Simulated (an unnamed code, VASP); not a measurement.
**Two plane-wave programs on LaBe2**

File INCAR:

```
PREC = Accurate
ENCUT = 600
EDIFF = 1E-7
ISMEAR = 0
SIGMA = 0.2
LREAL = False
LASPH = True
NELM = 200
ALGO = Normal
ISIF = 3
LWAVE = False
LCHARG = False
GGA = PE
IBRION = 2
NSW = 36
EDIFFG = -0.08
GGA_COMPAT = False
NELMIN = 4
LMAXMIX = 6
```

Contents of KPOINTS:

```
regular mesh
0
Gamma
  8 8 3
```

File POSCAR:

```
LaBe2
1.0
    2.9098082400      0.0000000000      0.0000000000
   -1.4549041200      2.5199678600      0.0000000000
    0.0000000000      0.0000000000      6.4829768000
La Be
1 2
Direct
    0.0000000000      0.0000000000      0.0000000000
    0.0000000000      0.0000000000      0.6584456400
    0.0000000000      0.0000000000      0.3415543600
```

Input for the unnamed code:

```yaml
crystal:
  lattice:
    - [2.90980824, 0.0, 0.0]
    - [-1.45490412, 2.51996786, 0.0]
    - [0.0, 0.0, 6.4829768]
  atoms:
    - { symbol: La, position: [0.0, 0.0, 0.0] }
    - { symbol: Be, position: [0.0, 0.0, 0.65844564] }
    - { symbol: Be, position: [0.0, 0.0, 0.34155436] }
basis:
  ecutwfc: 420
kpoints:
  mp_grid: { grid: [8, 8, 3] }
hamiltonian:
  xc: pbe
scf:
  occupations: { method: gaussian, width: 0.2 }
  lower_state_search: "off"
output:
  forces: true
  stress: true
  eigenvalues: true
relax:
  adjacent_minimum: "off"
  f_tol: 0.08
  max_steps: 16
  cell: { stress_tol: 0.8 }
```

Alike in both runs: task relaxation of cell and atoms; functional PBE; k mesh 8 × 8 × 3; occupations gaussian, width 0.2 eV; no spin polarisation.

```csv
,VASP,unnamed code
version,VASP 6.6.1,unnamed code
potentials or method,"VASP PAW PBE potentials, release 64 (La, Be)","scalar-relativistic, plane waves, PAW"
plane-wave cutoff (eV),600,420
valence electrons in the cell,15,15
```

```csv
,VASP,unnamed code,unnamed code less VASP
"gap on the k mesh at the Fermi level, each at its own relaxed structure (eV)",none,none,-
relaxed volume (Å³/atom),20.76,20.80,+0.034
relaxed length of the cell vector where the two differ most in proportion (Å),2.978,2.980,+0.0017
```

A gap of «none» marks a metal or a gap that the smearing closes.

Spin-orbit coupling is off throughout. Noted on VASP's run: the volume moved by over 15 %.

Run times:

|  | unnamed code | VASP |
| --- | --- | --- |
| wall time | 15 s | not given |
| run on | 1 thread | 1 core |
| processor | Intel Xeon at 2.7 GHz | Intel Xeon 8481C |
| launch command | `dft run input.yaml --threads 1 --pin off --max-ram 2560MiB --backend cpu --events-out ev --progress --plain --runs-dir out` | `mpirun -np 1 vasp_std > vasp.out` |

Each run was timed once on a shared host, so it is rough. The unnamed code's time covers its whole relaxation, of 9 steps. The unnamed code was a development build.
